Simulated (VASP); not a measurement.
**SiSbSe: relaxation of cell and atoms with PBE**

Crystal: SiSbSe.

```xyz
3
Lattice="3.8168 0.0000 0.0000 -1.9084 3.3055 0.0000 0.0000 0.0000 5.2182" Properties=species:S:1:pos:R:3 pbc="T T T"
Si    0.0000    2.2036    5.1790
Sb    0.0000    0.0000    1.3182
Se    1.9084    1.1018    3.9392
```

The cell was generated, and may not be a known phase.

```
Program                : VASP 6.6.1
Task                   : relaxation of cell and atoms
Functional             : PBE
Potentials or basis    : VASP PAW PBE potentials, release 64 (Si, Sb, Se)
Cutoff                 : 500 eV
k mesh                 : 6 × 6 × 4
Occupations            : gaussian, width 0.2 eV
Spin                   : no spin polarisation
Dipole correction      : no
Further INCAR settings : ALGO = Normal; EDIFF = 1e-07; IBRION = 2; EDIFFG = -0.08; NSW = 36; ISIF = 3
```

```
Relaxed volume                        : 22.70 Å³/atom
Relaxed cell                          : a = 3.809 Å, b = 3.809 Å, c = 5.419 Å, α = 90.00°, β = 90.00°, γ = 120.00°
Space group after relaxing (to 0.1 Å) : P3m1 (No. 156)
Energy gained by relaxing             : 163.4 meV/atom
Ionic steps                           : 9
Pressure after relaxing               : -0.4 GPa
Largest force after relaxing          : 0.070 eV/Å
Band gap on the k mesh                : zero (an odd number of electrons rules out a gap without spin polarisation)
```

Forces on the atoms (eV/Å):
```
Si   0.000  0.000  0.028
Sb   0.000  0.000 -0.070
Se   0.000  0.000  0.042
```

Stress tensor (GPa, compression positive):
```
-0.51  0.00  0.00
 0.00 -0.51  0.00
 0.00  0.00 -0.03
```

Step by step:
| step | energy change (eV) | largest force (eV/Å) | pressure (GPa) | volume (Å³) |
| --- | --- | --- | --- | --- |
| 1 | 0.0000 | 1.8990 | 8.11 | 65.83 |
| 2 | -0.2514 | 0.5706 | -4.58 | 76.99 |
| 3 | -0.2909 | 0.8766 | -1.98 | 73.67 |
| 4 | -0.3788 | 0.6330 | -1.70 | 72.15 |
| 5 | -0.4704 | 0.5104 | -0.29 | 68.29 |
| 6 | -0.4733 | 0.4216 | -0.67 | 68.96 |
| 7 | -0.4883 | 0.1619 | 0.45 | 67.47 |
| 8 | -0.4885 | 0.1225 | 0.62 | 67.26 |
| 9 | -0.4901 | 0.0702 | -0.35 | 68.09 |

Final structure:
```xyz
3
Lattice="3.8090 0.0000 0.0000 -1.9045 3.2987 0.0000 0.0000 0.0000 5.4193" Properties=species:S:1:pos:R:3 pbc="T T T"
Si    0.0000    2.1991    5.3845
Sb    0.0000    0.0000    1.5939
Se    1.9045    1.0996    3.8603
```

Levels at points of the mesh, in eV from the Fermi level:
```tsv
k point	band 6	band 7	band 8	band 9	band 10	band 11
(0.00, 0.00, 0.00)	0.14	0.14	0.14	0.87	3.83	4.01
(0.50, 0.00, 0.00)	-3.60	-2.99	0.29	1.08	3.05	3.24
(0.00, 0.00, 0.50)	-1.92	0.65	0.65	1.99	2.54	2.54
(0.50, 0.00, 0.50)	-2.17	-1.51	-1.33	1.05	3.12	4.37
```

Wall time 2.1 min on 1 thread of Intel Xeon 8481C, on a shared host, peak memory 0.19 GiB.

Caveat: spin-orbit coupling is left out, which moves the levels of the heavy elements; an odd number of electrons without spin polarisation forces a metal; a magnetic or distorted state may lie lower; the relaxation stopped at a loose force limit of 0.08 eV/Å, so its end isn't a converged minimum.
